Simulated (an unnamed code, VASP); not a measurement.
**BeBi3 in VASP and in the unnamed code**

```xyz
8
Lattice="6.6303 0.0000 0.0000 -3.3151 5.7420 0.0000 0.0000 0.0000 5.3218" Properties=species:S:1:pos:R:3 pbc="T T T"
Be    0.0000    3.8280    1.3305
Be    3.3151    1.9140    3.9914
Bi    3.3151    3.8242    1.3305
Bi   -1.6543    4.7831    3.9914
Bi    1.6609    0.9589    1.3305
Bi    0.0000    1.9178    3.9914
Bi    4.9694    0.9589    1.3305
Bi    1.6543    4.7831    3.9914
```

Alike in both runs: task relaxation of cell and atoms; functional PBE; k mesh 3 × 3 × 4; occupations gaussian, width 0.1 eV; no spin polarisation.

|  | VASP | unnamed code |
| --- | --- | --- |
| version | VASP 6.6.1 | unnamed code |
| potentials or method | VASP PAW PBE potentials, release 64 (Be, Bi_d) | scalar-relativistic, plane waves, PAW |
| plane-wave cutoff (eV) | 600 | 420 |
| valence electrons in the cell | 94 | 94 |

VASP gave:

```
gap on the k mesh at the Fermi level, each at its own relaxed structure (eV)  : none
relaxed volume (Å³/atom)                                                      : 30.24
relaxed length of the cell vector where the two differ most in proportion (Å) : 8.514
```

Task: Which values does the unnamed code return?

Result: gap on the k mesh at the Fermi level, each at its own relaxed structure (eV): none; relaxed volume (Å³/atom): 30.58; relaxed length of the cell vector where the two differ most in proportion (Å): 8.568.

A gap of «none» marks a metal or a gap that the smearing closes.

The k mesh is coarse, so the values compare programs but aren't converged. Neither program's run includes spin-orbit coupling. Noted on VASP's run: the volume moved by over 15 %.

Cost of the runs:

- unnamed code: 139 s of wall time on 1 thread of an Arm Neoverse V1, started by `dft run input.yaml --threads 1 --pin off --max-ram 2560MiB --backend cpu --events-out ev --progress --plain --runs-dir out`.

Each run was timed once on a shared host, so it is rough. The unnamed code's time covers its whole relaxation, of 18 steps. The unnamed code was a development build. These times show the scale of the cost.
